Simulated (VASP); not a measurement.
Pd: single point with PBE

The system is Pd.

```xyz
1
Lattice="0.0000 1.9739 1.9739 1.9739 0.0000 1.9739 1.9739 1.9739 0.0000" Properties=species:S:1:pos:R:3 pbc="T T T"
Pd    0.0000    0.0000    0.0000
```

```json
{
 "Program": "VASP 6.6.1",
 "Task": "single point",
 "Functional": "PBE",
 "Potentials or basis": "VASP PAW PBE potentials, release 64 (Pd)",
 "Cutoff": "500 eV",
 "k mesh": "8 × 8 × 8",
 "Occupations": "gaussian, width 0.1 eV",
 "Spin": "no spin polarisation"
}
```

- Pressure: -0.1 GPa
- Band gap on the k mesh: zero (bands 5 and 6 overlap by 1.49 eV)

Levels at points of the mesh, in eV from the Fermi level:
```tsv
k point	band 1	band 2	band 3	band 4	band 5	band 6	band 7	band 8	band 9	band 10
(0.00, 0.00, 0.00)	-6.92	-2.72	-2.72	-2.72	-1.22	-1.22	17.07	21.60	21.60	21.60
(0.50, 0.00, 0.00)	-5.05	-2.76	-2.76	-0.09	-0.09	1.01	6.92	16.41	20.60	20.60
(0.50, 0.50, 0.00)	-5.13	-4.85	-0.12	0.21	0.21	3.26	10.26	12.89	12.89	20.87
```

Wall time 6.4 s on 1 thread of Intel(R) Xeon(R) Processor (Emerald Rapids) (shared host), peak memory 0.12 GiB.
